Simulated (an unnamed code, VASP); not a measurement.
**CuO in VASP and in the unnamed code**

```
Cu O
1.0
     3.28802    0.00000    0.00000
    -1.64401    2.84751    0.00000
     0.00000    0.00000    5.38502
Cu O
2 2
Direct
  0.66667 0.33333 0.00000
  0.33333 0.66667 0.50000
  0.66667 0.33333 0.62520
  0.33333 0.66667 0.12520
```

Alike in both runs: functional PBE; k mesh 9 × 9 × 5; occupations fermi-dirac, width 0.05 eV; no spin polarisation; Hubbard terms Cu d U = 8.0 eV.

|  | VASP | unnamed code |
| --- | --- | --- |
| version | VASP 6.6.1 | unnamed code |
| potentials or method | VASP PAW PBE potentials, release 64 (Cu_sv_GW, O) | unnamed-code PAW |
| plane-wave cutoff (eV) | 820 | 420 |
| valence electrons in the cell | 50 | 50 |
| task | single point | band structure |

|  | VASP | unnamed code | unnamed code less VASP |
| --- | --- | --- | --- |
| gap on the k mesh at the Fermi level (eV) | none | none | - |
| pressure (GPa) | -9.3 | -4.0 | +5.31 |
| traceless stress, the component that is largest in VASP (GPa) | 1.50 | 1.32 | -0.184 |
| rms of the force components (eV/Å) | 0.005 | 0.040 | +0.0350 |

The programs project onto different local orbitals, so the same U acts differently, and such runs can settle in different states. Atom by atom the forces differ by 0.035 eV/Å (rms over components). A gap of «none» marks a metal or a gap that the smearing closes.

Time and hardware:

- unnamed code: 10 s of wall time on 2 threads of an Arm Neoverse V1, started by `dft run input.yaml --threads 2 --pin off --max-ram 5632MiB --backend cpu --events-out ev --progress --plain --runs-dir out`.

Each run was timed once on a host shared with other jobs, which can slow it. A time includes anything else that the run computed. The unnamed code was a development build. These times show the scale of the cost.
